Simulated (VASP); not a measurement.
# PbI2 (P-3m1) in VASP: notebook

The runs below take PbI2 through single point, with PBE.

Everything below comes from runs of VASP 6.6.1. Logs are shortened: lines on timing, memory, paths and dates and some standing lists are left out, and cuts for length are marked.

**1. The cell of the first run**

Symmetry: P-3m1, No. 164, trigonal system. Conventional cell: a = 4.566 Å, b = 4.566 Å, c = 7.041 Å, α = 90.00°, β = 90.00°, γ = 120.00°. Pb (site symmetry -3m) has 6 I at 3.24 Å within 4.3 Å. Within 4.3 Å of I (site symmetry 3m) lie 3 Pb at 3.24 Å and 3 I at 4.21 Å.

**2. Single point, PBE**

INCAR

```
PREC = Accurate ; ENCUT = 500
EDIFF = 1E-6 ; ISMEAR = 0
SIGMA = 0.01 ; LREAL = False
LASPH = True ; NELM = 120
ALGO = Normal ; ISIF = 2
LWAVE = False ; LCHARG = False
GGA = PE ; NBANDS = 21
GGA_COMPAT = False
```

KPOINTS

```
regular mesh
0
Gamma
  6 6 2
```

POSCAR

```
PbI2
1.0
    4.5657260700      0.0000000000      0.0000000000
   -2.2828630350      3.9540347633      0.0000000000
    0.0000000000      0.0000000000      7.0410821704
Pb I
1 2
Direct
    0.0000000000      0.0000000000      0.0000000000
    0.3333333333      0.6666666667      0.2667794085
    0.6666666667      0.3333333333      0.7332205915
```

Potentials or basis: VASP PAW PBE potentials, release 64 (Pb_d, I).

Launch:

```
$ cat potpaw_PBE.64/Pb_d/POTCAR potpaw_PBE.64/I/POTCAR > POTCAR
$ mpirun -np 1 vasp_std > vasp.out
```

OUTCAR:

```text
PREC = Accurate
   ENCUT = 500
   EDIFF = 1E-6
   ISMEAR = 0
   LREAL = False
   LASPH = True
   NELM = 120
   ISIF = 2
   GGA = PE

 ion  position               nearest neighbor table
   1  0.000  0.000  0.000-   2 3.24   3 3.24   2 3.24   3 3.24   3 3.24   2 3.24
   2  0.333  0.667  0.267-   1 3.24   1 3.24   1 3.24
   3  0.667  0.333  0.733-   1 3.24   1 3.24   1 3.24

  LATTYP: Found a hexagonal cell.
 ALAT       =     4.5657260700
 C/A-ratio  =     1.5421604499

  Lattice vectors:

 A1 = (   4.5657260700,   0.0000000000,   0.0000000000)
 A2 = (  -2.2828630350,   3.9540347633,   0.0000000000)
 A3 = (   0.0000000000,   0.0000000000,   7.0410821704)

Analysis of symmetry for initial positions (statically):
=====================================================================
 Subroutine PRICEL returns:
 Original cell was already a primitive cell.

 Routine SETGRP: Setting up the symmetry group for a
 hexagonal supercell.

 Subroutine GETGRP returns: Found 12 space group operations
 (whereof 12 operations were pure point group operations)
 out of a pool of 24 trial point group operations.

The static configuration has the point symmetry D_3d.

Analysis of symmetry for dynamics (positions and initial velocities):
=====================================================================
 Subroutine PRICEL returns:
 Original cell was already a primitive cell.

 Routine SETGRP: Setting up the symmetry group for a
 hexagonal supercell.

 Subroutine GETGRP returns: Found 12 space group operations
 (whereof 12 operations were pure point group operations)
 out of a pool of 24 trial point group operations.

The dynamic configuration has the point symmetry D_3d.

 Subroutine INISYM returns: Found 12 space group operations
 (whereof 12 operations are pure point group operations),
 and found     1 'primitive' translations

----------------------------------------------------------------------------------------

                                     Primitive cell

  volume of cell :     127.1129

  direct lattice vectors                    reciprocal lattice vectors
     4.565726070  0.000000000  0.000000000     0.219023214  0.126453112  0.000000000
    -2.282863035  3.954034763  0.000000000     0.000000000  0.252906224  0.000000000
     0.000000000  0.000000000  7.041082170     0.000000000  0.000000000  0.142023623

  length of vectors
     4.565726070  4.565726070  7.041082170     0.252906224  0.252906224  0.142023623

  position of ions in fractional coordinates (direct lattice)
     0.000000000  0.000000000  0.000000000
     0.333333333  0.666666667  0.266779408
     0.666666667  0.333333333  0.733220592

  ion indices of the primitive-cell ions
   primitive index   ion index
                 1           1
                 2           2
                 3           3

----------------------------------------------------------------------------------------

 KPOINTS: regular mesh

Automatic generation of k-mesh.
 Grid dimensions read from file:
 generate k-points for:    6    6    2

 Generating k-lattice:

  Cartesian coordinates                     Fractional coordinates (reciprocal lattice)
     0.036503869  0.021075519  0.000000000     0.166666667  0.000000000  0.000000000
     0.000000000  0.042151037  0.000000000     0.000000000  0.166666667  0.000000000
     0.000000000  0.000000000  0.071011812     0.000000000  0.000000000  0.500000000

  Length of vectors
     0.042151037  0.042151037  0.071011812

  Shift w.r.t. Gamma in fractional coordinates (k-lattice)
     0.000000000  0.000000000  0.000000000

 Subroutine IBZKPT returns following result:
 ===========================================

 Found     14 irreducible k-points:

 Following reciprocal coordinates:
            Coordinates               Weight
  0.000000  0.000000  0.000000      1.000000
  0.166667 -0.000000  0.000000      6.000000
  0.333333 -0.000000  0.000000      6.000000
  0.500000  0.000000  0.000000      3.000000
  0.166667  0.166667  0.000000      6.000000
  0.333333  0.166667  0.000000     12.000000
  0.333333  0.333333  0.000000      2.000000
  0.000000  0.000000  0.500000      1.000000
  0.166667 -0.000000  0.500000      6.000000
  0.333333 -0.000000  0.500000      6.000000
  0.500000  0.000000  0.500000      3.000000
  0.166667  0.166667  0.500000      6.000000
  0.333333  0.166667  0.500000     12.000000
  0.333333  0.333333  0.500000      2.000000
   k-points           NKPTS =     14   k-points in BZ     NKDIM =     14   number of bands    NBANDS=     21
   number of dos      NEDOS =    301   number of ions     NIONS =      3
   total plane-waves  NPLWV =  69984
   dimension x,y,z NGX =    36 NGY =   36 NGZ =   54
   dimension x,y,z NGXF=    72 NGYF=   72 NGZF=  108
   ions per type =               1   2
   NGX,Y,Z   is equivalent  to a cutoff of  13.11, 13.11, 12.75 a.u.
   NGXF,Y,Z  is equivalent  to a cutoff of  26.22, 26.22, 25.50 a.u.
 SYSTEM =  unknown system
   PREC   = accura    normal or accurate (medium, high low for compatibility)
   ISTART =      0    job   : 0-new  1-cont  2-samecut
   ICHARG =      2    charge: 1-file 2-atom 10-const
   ISPIN  =      1    spin polarized calculation?
   LNONCOLLINEAR =      F non collinear calculations
   LSORBIT =      F    spin-orbit coupling
   LASPH  =      T    aspherical Exc in radial PAW
   ENCUT  =  500.0 eV  36.75 Ry    6.06 a.u.   8.32  8.32 12.84*2*pi/ulx,y,z
   NELM   =    120;   NELMIN=  2; NELMDL= -5     # of ELM steps
   EDIFF  = 0.1E-05   stopping-criterion for ELM
   LREAL  =      F    real-space projection
   EDIFFG = 0.1E-04   stopping-criterion for IOM
   NSW    =      0    number of steps for IOM
   IBRION =     -1    ionic relax: 0-MD 1-quasi-New 2-CG
   NFREE  =      0    steps in history (QN), initial steepest desc. (CG)
   ISIF   =      2    stress and relaxation
   ISYM   =      2    0-nonsym 1-usesym 2-fastsym
   POTIM  = 0.5000    time-step for ionic-motion
   TEBEG  =    0.0;   TEEND  =   0.0 temperature during run
   PSTRESS=    0.0 pullay stress
   NELECT =      28.0000    total number of electrons
   NUPDOWN=      -1.0000    fix difference up-down
   EMIN   =  10.00;   EMAX   =-10.00  energy-range for DOS
   EFERMI =   0.00;   METHOD = LEGACY
   ISMEAR =     0;   SIGMA  =   0.01  broadening in eV -4-tet -1-fermi 0-gaus
   EFERMI_NEDOS =   21; number of points for ismear=-14 and -15
   IALGO  =     38    algorithm
   IMIX   =      4    mixing-type and parameters
     AMIX     =   0.40;   BMIX     =  1.00
     AMIX_MAG =   1.60;   BMIX_MAG =  1.00
  volume/ion in A,a.u.               =      42.37       285.93
  Fermi-wavevector in a.u.,A,eV,Ry     =   0.988699  1.868371 13.300055  0.977526
  Thomas-Fermi vector in A             =   2.120245
   LORBIT       =      0    0 simple, 1 ext, 2 COOP (PROOUT), +10 PAW based schemes
   GGA     = PE    functional components
   LHFCALC =     F    Hartree Fock is set to
   AEXX    =    0.0000 exact exchange contribution
   IVDW    =     0    specifies the selected vdW correction
   LEPSILON=     F    determine dielectric tensor
   LRPA    =     F    only Hartree local field effects (RPA)
 non-spin polarized calculation
 Gauss-broadening in eV      SIGMA  =   0.01
  energy-cutoff  :      500.00
  volume of cell :      127.11
 maximum number of plane-waves:      3242
 NGX is ok and might be reduce to    36

 number of electron      27.9999999 magnetization

 Free energy of the ion-electron system (eV)
  ---------------------------------------------------
  ext. energy  EPLUGINS =         0.00000000
  ---------------------------------------------------
  free energy    TOTEN  =        -8.56907568 eV

  energy without entropy =       -8.56907568  energy(sigma->0) =       -8.56907568

 E-fermi :   2.6045     XC(G=0):  -8.0750

 val. band max:        2.5577825150   @ k =   0.0000   0.0000   0.5000
 cond. band min:       4.7851260010   @ k =   0.0000   0.0000   0.5000
 fundamental gap:      2.2273434860
 Fermi energy:         2.6044789320

 k-point     1 :       0.0000    0.0000    0.0000
  band No.  band energies     occupation
      1     -13.5868      2.00000
      2     -13.5868      2.00000
      3     -13.5736      2.00000
      4     -13.5667      2.00000
      5     -13.5667      2.00000
      6      -9.5948      2.00000
[... 13 lines left out ...]
     20      10.3805      0.00000
     21      10.4619      0.00000

 k-point     2 :       0.1667   -0.0000    0.0000
  band No.  band energies     occupation
      1     -13.5955      2.00000
      2     -13.5835      2.00000
      3     -13.5713      2.00000
      4     -13.5682      2.00000
      5     -13.5655      2.00000
      6      -9.4745      2.00000
[... 13 lines left out ...]
     20       9.9401      0.00000
     21      10.5591      0.00000

 k-point     3 :       0.3333   -0.0000    0.0000
  band No.  band energies     occupation
      1     -13.6147      2.00000
      2     -13.5802      2.00000
      3     -13.5737      2.00000
      4     -13.5623      2.00000
      5     -13.5598      2.00000
      6      -9.1806      2.00000
[... 13 lines left out ...]
     20      10.8093      0.00000
     21      11.3552      0.00000

 k-point     4 :       0.5000    0.0000    0.0000
  band No.  band energies     occupation
      1     -13.6244      2.00000
      2     -13.5798      2.00000
      3     -13.5753      2.00000
      4     -13.5588      2.00000
      5     -13.5556      2.00000
      6      -8.9658      2.00000
[... 13 lines left out ...]
     20      11.5475      0.00000
     21      12.3178      0.00000

 k-point     5 :       0.1667    0.1667    0.0000
  band No.  band energies     occupation
      1     -13.6065      2.00000
      2     -13.5840      2.00000
      3     -13.5701      2.00000
      4     -13.5680      2.00000
      5     -13.5605      2.00000
      6      -9.2651      2.00000
[... 13 lines left out ...]
     20      10.5357      0.00000
     21      11.2172      0.00000

 k-point     6 :       0.3333    0.1667    0.0000
  band No.  band energies     occupation
      1     -13.6163      2.00000
      2     -13.5870      2.00000
      3     -13.5715      2.00000
      4     -13.5620      2.00000
      5     -13.5574      2.00000
      6      -8.9820      2.00000
[... 13 lines left out ...]
     20      10.8143      0.00000
     21      11.9919      0.00000

 k-point     7 :       0.3333    0.3333    0.0000
  band No.  band energies     occupation
      1     -13.6035      2.00000
      2     -13.6035      2.00000
      3     -13.5641      2.00000
      4     -13.5641      2.00000
      5     -13.5608      2.00000
      6      -8.8066      2.00000
[... 13 lines left out ...]
     20       9.7485      0.00000
     21      11.6513      0.00000

 k-point     8 :       0.0000    0.0000    0.5000
  band No.  band energies     occupation
      1     -13.5867      2.00000
      2     -13.5867      2.00000
      3     -13.5735      2.00000
      4     -13.5667      2.00000
      5     -13.5667      2.00000
      6      -9.4276      2.00000
[... 13 lines left out ...]
     20       9.8961      0.00000
     21      10.5984      0.00000

 k-point     9 :       0.1667   -0.0000    0.5000
  band No.  band energies     occupation
      1     -13.5956      2.00000
      2     -13.5835      2.00000
      3     -13.5712      2.00000
      4     -13.5682      2.00000
      5     -13.5655      2.00000
      6      -9.3179      2.00000
[... 13 lines left out ...]
     20      10.2798      0.00000
     21      10.3388      0.00000

 k-point    10 :       0.3333   -0.0000    0.5000
  band No.  band energies     occupation
      1     -13.6149      2.00000
      2     -13.5802      2.00000
      3     -13.5738      2.00000
      4     -13.5622      2.00000
      5     -13.5598      2.00000
      6      -9.0625      2.00000
[... 13 lines left out ...]
     20      10.3938      0.00000
     21      10.5768      0.00000

 k-point    11 :       0.5000    0.0000    0.5000
  band No.  band energies     occupation
      1     -13.6248      2.00000
      2     -13.5798      2.00000
      3     -13.5754      2.00000
      4     -13.5587      2.00000
      5     -13.5556      2.00000
      6      -8.8943      2.00000
[... 13 lines left out ...]
     20      10.7238      0.00000
     21      11.4209      0.00000

 k-point    12 :       0.1667    0.1667    0.5000
  band No.  band energies     occupation
      1     -13.6067      2.00000
      2     -13.5840      2.00000
      3     -13.5701      2.00000
      4     -13.5680      2.00000
      5     -13.5605      2.00000
      6      -9.1334      2.00000
[... 13 lines left out ...]
     20      10.1932      0.00000
     21      10.4161      0.00000

 k-point    13 :       0.3333    0.1667    0.5000
  band No.  band energies     occupation
      1     -13.6166      2.00000
      2     -13.5870      2.00000
      3     -13.5715      2.00000
      4     -13.5620      2.00000
      5     -13.5574      2.00000
      6      -8.9075      2.00000
[... 13 lines left out ...]
     20      10.6741      0.00000
     21      10.8159      0.00000

 k-point    14 :       0.3333    0.3333    0.5000
  band No.  band energies     occupation
      1     -13.6036      2.00000
      2     -13.6036      2.00000
      3     -13.5641      2.00000
      4     -13.5641      2.00000
      5     -13.5608      2.00000
      6      -8.8034      2.00000
[... 13 lines left out ...]
     20      10.2751      0.00000
     21      10.6974      0.00000

------------------------ aborting loop because EDIFF is reached ----------------------------------------

  FORCE on cell =-STRESS in cart. coord.  units (eV):
  Direction    XX          YY          ZZ          XY          YZ          ZX
  --------------------------------------------------------------------------------------
  -------------------------------------------------------------------------------------
  Total        1.0018396      1.0018396      0.9742011      0.0000000     -0.0000000     -0.0000000
  in kB       12.6275486     12.6275486     12.2791827      0.0000000     -0.0000000     -0.0000000
  external PRESSURE =      12.5114267 kB  Pullay stress =       0.0000000 kB

 VOLUME and BASIS-vectors are now :
 -----------------------------------------------------------------------------
  energy-cutoff  :      500.00
  volume of cell :      127.11
      direct lattice vectors                 reciprocal lattice vectors
     4.565726070  0.000000000  0.000000000     0.219023214  0.126453112  0.000000000
    -2.282863035  3.954034763  0.000000000     0.000000000  0.252906224  0.000000000
     0.000000000  0.000000000  7.041082170     0.000000000  0.000000000  0.142023623

 POSITION                                       TOTAL-FORCE (eV/Angst)
 -----------------------------------------------------------------------------------
      0.00000      0.00000      0.00000         0.000000      0.000000      0.000000
     -0.00000      2.63602      1.87842        -0.000000      0.000000      0.044408
      2.28286      1.31801      5.16267         0.000000     -0.000000     -0.044408
 -----------------------------------------------------------------------------------
    total drift:                               -0.000000     -0.000000     -0.000000

  FREE ENERGIE OF THE ION-ELECTRON SYSTEM (eV)
  ---------------------------------------------------
  free  energy   TOTEN  =        -8.5690756774 eV

  energy  without entropy=       -8.5690756774  energy(sigma->0) =       -8.56907568
```

Wall time 43 s (1 thread of Oxide Virtual Turin-like, shared host); peak memory 0.21 GiB.

Results:

```
Free energy            : -8.5691 eV
Pressure               : 1.3 GPa
Largest force          : 0.044 eV/Å
Band gap on the k mesh : 2.23 eV
```

Forces in eV/Å, atoms in the order of the input:
```
Pb   0.000  0.000  0.000
I    0.000  0.000  0.044
I    0.000  0.000 -0.044
```

Levels at points of the mesh, in eV from the valence-band top:
```
           k point  band 12  band 13  band 14  band 15  band 16  band 17
(0.00, 0.00, 0.00)    -0.90    -0.90    -0.73     2.49     3.34     3.34
(0.50, 0.00, 0.00)    -1.57    -0.76    -0.39     2.84     3.64     4.61
(0.00, 0.00, 0.50)    -0.72    -0.72     0.00     2.23     3.16     3.16
(0.50, 0.00, 0.50)    -1.34    -1.12    -0.69     3.18     3.69     4.07
```

Caveat: the k points lie up to 0.45 Å⁻¹ apart; spin-orbit coupling is left out, which moves the levels of the heavy elements; this functional lacks dispersion, which binds layers or chains, so the pressure and a relaxed spacing across them are unreliable. A k mesh can miss the band edges.

(Part 1 of 2 ends here.)
